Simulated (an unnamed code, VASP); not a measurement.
**YB26As27 in VASP and in the unnamed code**

```
CELL_PARAMETERS angstrom
0.00000 7.16550 7.16550
7.16550 0.00000 7.16550
7.16550 7.16550 0.00000
ATOMIC_POSITIONS crystal
Y 0.00000 0.00000 0.00000
B 0.00000 0.00000 0.33333
B 0.00000 0.00000 0.66667
B 0.00000 0.33333 0.00000
B 0.00000 0.33333 0.33333
B 0.00000 0.33333 0.66667
B 0.00000 0.66667 0.00000
B 0.00000 0.66667 0.33333
B 0.00000 0.66667 0.66667
B 0.33333 0.00000 0.00000
B 0.33333 0.00000 0.33333
B 0.33333 0.00000 0.66667
B 0.33333 0.33333 0.00000
B 0.33333 0.33333 0.33333
B 0.33333 0.33333 0.66667
B 0.33333 0.66667 0.00000
B 0.33333 0.66667 0.33333
B 0.33333 0.66667 0.66667
B 0.66667 0.00000 0.00000
B 0.66667 0.00000 0.33333
B 0.66667 0.00000 0.66667
B 0.66667 0.33333 0.00000
B 0.66667 0.33333 0.33333
B 0.66667 0.33333 0.66667
B 0.66667 0.66667 0.00000
B 0.66667 0.66667 0.33333
B 0.66667 0.66667 0.66667
As 0.08333 0.08333 0.08333
As 0.08333 0.08333 0.41667
As 0.08333 0.08333 0.75000
As 0.08333 0.41667 0.08333
As 0.08333 0.41667 0.41667
As 0.08333 0.41667 0.75000
As 0.08333 0.75000 0.08333
As 0.08333 0.75000 0.41667
As 0.08333 0.75000 0.75000
As 0.41667 0.08333 0.08333
As 0.41667 0.08333 0.41667
As 0.41667 0.08333 0.75000
As 0.41667 0.41667 0.08333
As 0.41667 0.41667 0.41667
As 0.41667 0.41667 0.75000
As 0.41667 0.75000 0.08333
As 0.41667 0.75000 0.41667
As 0.41667 0.75000 0.75000
As 0.75000 0.08333 0.08333
As 0.75000 0.08333 0.41667
As 0.75000 0.08333 0.75000
As 0.75000 0.41667 0.08333
As 0.75000 0.41667 0.41667
As 0.75000 0.41667 0.75000
As 0.75000 0.75000 0.08333
As 0.75000 0.75000 0.41667
As 0.75000 0.75000 0.75000
```

Alike in both runs: task relaxation of the atoms; functional PBE; k mesh 2 × 2 × 2; occupations fermi-dirac, width 0.01 eV; no spin polarisation.

|  | VASP | unnamed code |
| --- | --- | --- |
| version | VASP 6.6.1 | unnamed code |
| potentials or method | VASP PAW PBE potentials, release 64 (Y_sv, B, As) | plane-wave PAW, scalar-relativistic |
| plane-wave cutoff (eV) | 520 | 420 |
| valence electrons in the cell | 224 | 494 |

```tsv
	VASP	unnamed code	unnamed code less VASP
gap on the k mesh at the Fermi level, each at its own relaxed structure (eV)	0.89	0.90	+0.012
```

VASP's potentials hold 224 valence electrons a cell and the unnamed code's 494, so a difference there can come from the potentials and not from the codes. The unnamed code's warnings: stress scf threshold loose.

Time and hardware:

- unnamed code: 106 s of wall time on 4 threads of an Arm Neoverse V1, started by `dft run input.yaml --threads 4 --pin off --max-ram 8192MiB --backend cpu --events-out ev --progress --plain --runs-dir out`.

Each run was timed once on a shared host, so it is rough. The unnamed code's time covers its whole relaxation, of 6 steps. The unnamed code was a development build.
